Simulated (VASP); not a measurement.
A run of VASP 6.6.1:

File INCAR:

```
SYSTEM = ZrO2
PREC = Accurate
ENCUT = 600
EDIFF = 1E-6
ISMEAR = -1
SIGMA = 0.05
LREAL = .False.
LASPH = .True.
NELM = 200
ALGO = Normal
ISIF = 2
LWAVE = .False.
LCHARG = .False.
LMAXMIX = 4
LDAU = .True.
LDAUTYPE = 2
LDAUL = 2 -1
LDAUU = 1 0
LDAUJ = 0 0
LDAUPRINT = 1
GGA = PE
NBANDS = 60
GGA_COMPAT = .False.
```

File KPOINTS:

```
regular mesh
0
Gamma
  5 5 5
  0 0 0
```

Contents of POSCAR:

```
ZrO2
1.0
    5.3294579433      0.0000000000      0.0000000000
    0.0000000000      5.1082478836      0.0000000000
    0.0000000000      0.0000000000      5.1372739203
Zr O
4 8
Direct
    0.5308539013      0.7343795162      0.2492932515
    0.4691460987      0.2656204838      0.7492932515
    0.0308539013      0.2656204838      0.2492932515
    0.9691460987      0.7343795162      0.7492932515
    0.7266806467      0.4657882421      0.4987067320
    0.2733193533      0.5342117579     -0.0012932680
    0.2266806467      0.5342117579      0.4987067320
    0.7733193533      0.4657882421     -0.0012932680
    0.8635912768      0.9352272602      0.3960000165
    0.1364087232      0.0647727398      0.8960000165
    0.3635912768      0.0647727398      0.3960000165
    0.6364087232      0.9352272602      0.8960000165
```

Potentials or basis: VASP PAW PBE potentials, release 64 (Zr_sv, O).

Command:

```console
$ cat potpaw_PBE.64/Zr_sv/POTCAR potpaw_PBE.64/O/POTCAR > POTCAR
$ mpirun -np 1 vasp_std > vasp.out
```

Hardware: 1 thread of Intel(R) Xeon(R) Platinum 8375C CPU @ 2.90GHz (Ice Lake), on a shared host.

Question: How long does it take, and how much memory?

Answer: Wall time 6.9 min on 1 thread of Intel(R) Xeon(R) Platinum 8375C CPU @ 2.90GHz (Ice Lake), on a shared host, peak memory 0.38 GiB. Counts: scf iterations 16, k points 27.
